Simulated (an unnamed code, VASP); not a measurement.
**AlNi3: VASP beside the unnamed code**

INCAR

```
PREC = Accurate
ENCUT = 520
EDIFF = 1E-7
ISMEAR = 0
SIGMA = 0.15
LREAL = False
LASPH = True
NELM = 150
ALGO = Normal
ISIF = 2
LWAVE = False
LCHARG = True
ISPIN = 2
MAGMOM = 0 0 0 0.3 0.3 0.3 0.3 0.3 0.3 0.3 0.3 0.3
LORBIT = 11
LMAXMIX = 4
GGA = PE
LVHAR = True
NBANDS = 66
KPAR = 4
```

File KPOINTS:

```
Automatic mesh
0
Gamma
  13 13 5
```

The input POSCAR:

```
AlNi3
1.0
    0.0000000000     -3.5666788189      0.0000000000
    0.0000000000      0.0000000000     -3.5666788189
   10.7000364566      0.0000000000      0.0000000000
Al Ni
3 9
Direct
    0.0000000000      0.0000000000      0.0000000000
    0.0000000000      0.0000000000      0.3333333333
    0.0000000000      0.0000000000      0.6666666667
    0.5000000000      0.5000000000      0.3333333333
    0.5000000000      0.5000000000      0.6666666667
    0.5000000000      0.5000000000      0.0000000000
    0.0000000000      0.5000000000      0.1666666667
    0.0000000000      0.5000000000      0.5000000000
    0.0000000000      0.5000000000      0.8333333333
    0.5000000000      0.0000000000      0.1666666667
    0.5000000000      0.0000000000      0.5000000000
    0.5000000000      0.0000000000      0.8333333333
```

Input for the unnamed code:

```yaml
crystal:
  lattice:
    - [0.0, -3.5666788189, 0.0]
    - [0.0, 0.0, -3.5666788189]
    - [10.7000364566, 0.0, 0.0]
  atoms:
    - { symbol: Al, position: [0.0, 0.0, 0.0] }
    - { symbol: Al, position: [0.0, 0.0, 0.3333333333] }
    - { symbol: Al, position: [0.0, 0.0, 0.6666666667] }
    - { symbol: Ni, position: [0.5, 0.5, 0.3333333333], spin: 0.3 }
    - { symbol: Ni, position: [0.5, 0.5, 0.6666666667], spin: 0.3 }
    - { symbol: Ni, position: [0.5, 0.5, 0.0], spin: 0.3 }
    - { symbol: Ni, position: [0.0, 0.5, 0.1666666667], spin: 0.3 }
    - { symbol: Ni, position: [0.0, 0.5, 0.5], spin: 0.3 }
    - { symbol: Ni, position: [0.0, 0.5, 0.8333333333], spin: 0.3 }
    - { symbol: Ni, position: [0.5, 0.0, 0.1666666667], spin: 0.3 }
    - { symbol: Ni, position: [0.5, 0.0, 0.5], spin: 0.3 }
    - { symbol: Ni, position: [0.5, 0.0, 0.8333333333], spin: 0.3 }
basis:
  ecutwfc: 420
kpoints:
  mp_grid: { grid: [13, 13, 5] }
hamiltonian:
  xc: pbe
scf:
  occupations: { method: gaussian, width: 0.15 }
output:
  forces: true
  stress: true
  eigenvalues: true
  populations: true
magnetization:
  spin_polarized: true
```

Alike in both runs: task single point; functional PBE; k mesh 13 × 13 × 5; occupations gaussian, width 0.15 eV; collinear spin.

```csv
,VASP,unnamed code
version,VASP 6.6.1,unnamed code
potentials or method,"VASP PAW PBE potentials, release 64 (Al, Ni)","scalar-relativistic, plane waves, PAW"
plane-wave cutoff (eV),520,420
valence electrons in the cell,99,171
```

The unnamed code gave:

| Item | Value |
| --- | --- |
| gap on the k mesh at the Fermi level (eV) | none |
| pressure (GPa) | 0.0 |
| net moment per atom (μB) | 0.17 |
| size of the moment on the site where the two differ most (μB) | 0.26 |

Q: Which values does VASP return?

A: gap on the k mesh at the Fermi level (eV): none; pressure (GPa): 0.1; net moment per atom (μB): 0.17; size of the moment on the site where the two differ most (μB): 0.24.

Site moments also hang on the region over which each program counts them. A gap of «none» marks a metal or a gap that the smearing closes. With one functional, cell and mesh, what is left measures potentials, basis and numerics. VASP's potentials hold 99 valence electrons a cell and the unnamed code's 171, so a difference there can come from the potentials and not from the codes.

Run times:

|  | VASP | unnamed code |
| --- | --- | --- |
| wall time | not given | 77 s |
| run on | 4 cores (one MPI rank each) | 2 threads |
| processor | Intel Xeon 6975P-C (Granite Rapids) | Intel Xeon 6975P-C (Granite Rapids) |
| launch command | `mpirun -np 4 vasp_std > vasp.out` | `dft run input.yaml --threads 2 --pin off --max-ram 5120MiB --backend cpu --events-out ev --progress --plain --runs-dir out` |

Each time is that of a single run on a shared host, so it is rough. A time includes anything else that the run computed. The unnamed code was a development build. These times show the scale of the cost.
